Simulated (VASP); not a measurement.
Crystal: AlH.

```
Al H
1.0
     2.30766   -2.17295    0.00000
     2.30766    2.17295    0.00000
    -2.10374    0.00000    4.44660
Al H
2 2
Direct
  0.16059 0.16059 0.81091
  0.83941 0.83941 0.18909
  0.75865 0.75865 0.50802
  0.24135 0.24135 0.49198
```

The cell was generated, and may not be a known phase.

| Property | Result |
| --- | --- |
| Program | VASP 6.6.1 |
| Task | relaxation of cell and atoms |
| Functional | PBE |
| Potentials or basis | VASP PAW PBE potentials, release 64 (Al, H) |
| Cutoff | 600 eV |
| k mesh | 16 × 16 × 10 |
| Occupations | gaussian, width 0.1 eV |
| Spin | no spin polarisation |

At the start: pressure 0.1 GPa; volume 11.15 Å³/atom.

Problem. How do energy, volume and symmetry change on relaxing?

Solution. Over 51 steps the energy falls by 43.5 meV/atom and the volume is 13.94 Å³/atom (+25.0 %); space group C2/m (No. 12, to 0.1 Å) before, Fmmm (No. 69, to 0.1 Å).

Step by step:
```tsv
step	energy change (eV)	largest force (eV/Å)	pressure (GPa)	volume (Å³)
1	0.0000	0.1344	0.11	44.59
3	-0.0120	0.1271	0.07	44.76
5	-0.0176	0.1033	0.53	44.89
7	-0.0251	0.1233	-0.31	45.87
9	-0.0282	0.1496	-0.32	46.18
11	-0.0501	0.2010	1.34	46.91
13	-0.0596	0.2573	2.41	47.20
15	-0.0598	0.3040	2.93	47.32
17	-0.0628	0.3116	2.96	47.51
19	-0.0689	0.3479	3.09	48.33
21	-0.0779	0.3633	2.76	49.78
23	-0.1104	0.4517	-0.67	53.77
25	-0.1218	0.2845	0.14	52.88
27	-0.1222	0.5335	1.15	53.85
29	-0.1466	0.1355	0.38	53.72
31	-0.1624	0.1938	-0.18	55.06
33	-0.1679	0.0595	0.13	55.30
35	-0.1689	0.0722	-0.09	55.54
37	-0.1704	0.0759	0.03	55.67
39	-0.1723	0.0322	-0.05	55.82
41	-0.1727	0.0643	-0.10	55.92
43	-0.1733	0.0315	0.02	55.93
45	-0.1736	0.0199	-0.06	55.96
47	-0.1738	0.0142	0.00	55.83
49	-0.1739	0.0152	-0.02	55.79
51	-0.1740	0.0080	0.01	55.75
```

Final structure:
```
Al H
1.0
     3.10298   -2.37031   -0.08305
     3.10298    2.37031   -0.08305
    -3.00418    0.00000    3.87015
Al H
2 2
Direct
  0.17548 0.17548 0.85115
  0.82452 0.82452 0.14885
  0.81569 0.81569 0.49966
  0.18431 0.18431 0.50034
```

Caveat: the volume moved by over 15 % at a fixed basis, so the end points are rough.

Cost: the PBE cell relaxation behind this (4 atoms in its input) took 59 min on one MPI rank of Intel Xeon 6975P-C (Granite Rapids). The command was `mpirun -np 1 vasp_std > vasp.out`. The host was shared with other jobs.
